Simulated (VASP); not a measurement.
Input of a VASP 6.6.1 run:

File INCAR:

```
SYSTEM = InAs3
PREC = Accurate ; ENCUT = 500
EDIFF = 1E-7 ; ISMEAR = 0
SIGMA = 0.1 ; LREAL = .FALSE.
LASPH = .TRUE. ; NELM = 120
ALGO = Normal ; ISIF = 3
LWAVE = .FALSE. ; LCHARG = .FALSE.
GGA = PE ; IBRION = 2
NSW = 100 ; EDIFFG = -0.01
GGA_COMPAT = .FALSE. ; NELMIN = 4
```

KPOINTS

```
regular mesh
0
G
  12 12 12
  0 0 0
```

POSCAR

```
InAs3
1.0
    0.0000000000      3.4491891562      3.4491891562
    3.4491891562      0.0000000000      3.4491891562
    3.4491891562      3.4491891562      0.0000000000
In As
1 3
Direct
    0.0000000000      0.0000000000      0.0000000000
    0.5000000000      0.5000000000      0.5000000000
    0.2500000000      0.2500000000      0.2500000000
    0.7500000000      0.7500000000      0.7500000000
```

Potentials or basis: VASP PAW PBE potentials, release 64 (In_d, As).

Command:

```bash
$ cat potpaw_PBE.64/In_d/POTCAR potpaw_PBE.64/As/POTCAR > POTCAR
$ mpirun -np 1 vasp_std > vasp.out
```

Task: What does it give for the relaxed volume?

Result: 20.83 Å³/atom.

Task: What does it give for the space group after relaxing (to 0.1 Å)?

Result: Fm-3m (No. 225).

Task: Predict the relaxed cell.

Result: a = 4.903 Å, b = 4.903 Å, c = 4.903 Å, α = 60.00°, β = 60.00°, γ = 60.00°.

Final structure:
```
In As
1.0
     0.00000    3.46683    3.46683
     3.46683    0.00000    3.46683
     3.46683    3.46683    0.00000
In As
1 3
Direct
  0.00000 0.00000 0.00000
  0.50000 0.50000 0.50000
  0.25000 0.25000 0.25000
  0.75000 0.75000 0.75000
```

Caveat: the highest band is partly filled, so the run has too few bands.

The PBE cell relaxation behind this (4 atoms in its input) took 3 min on one MPI rank of Intel Xeon Platinum 8259CL (Skylake/Cascade Lake). The host was shared with other jobs.
